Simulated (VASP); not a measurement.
Here is a VASP 6.6.1 calculation.

File INCAR:

```
PREC = Accurate
ENCUT = 520
EDIFF = 1E-7
ISMEAR = 0
SIGMA = 0.2
LREAL = F
LASPH = T
NELM = 80
ALGO = Normal
ISIF = 2
LWAVE = F
LCHARG = T
GGA = PE
LELF = T
LVHAR = T
NBANDS = 25
```

KPOINTS

```
regular mesh
0
Gamma
  9 9 4
```

Contents of POSCAR:

```
TiH3
1.0
    3.1646072982     -0.0005727546     -0.0001540908
   -1.5827973221      2.7433692025      0.0005865195
   -0.0002778383      0.0010577665      5.5842405493
Ti H
2 6
Direct
    0.3328434137      0.6657635998      0.2500938897
    0.6663152581      0.3334768031      0.7498895840
    0.3336095327      0.6669706004      0.5940022605
    0.3334195098      0.6668405034      0.9060047550
    0.6671028851      0.3336060373      0.4059797347
    0.6669540750      0.3335949266      0.0939383585
    0.0000107427     -0.0002663040      0.2496812466
   -0.0002554171      0.0000138333      0.7504101711
```

Potentials or basis: VASP PAW PBE potentials, release 64 (Ti_sv, H).

Run with:

```sh
$ cat potpaw_PBE.64/Ti_sv/POTCAR potpaw_PBE.64/H/POTCAR > POTCAR
$ mpirun -np 1 vasp_std > vasp.out
```

(1) Predict the largest force.

(2) Estimate the band gap on the k mesh.

Results:

(1) 0.011 eV/Å.

(2) zero (band 15 reaches 8.08 eV, above the bottom of band 16 at 6.97 eV).

Timing: the PBE single point behind this (8 atoms in its input) took 2.5 min of wall time on one MPI rank of AMD EPYC 7R13 (Zen 3). The host was shared, so the time is rough.
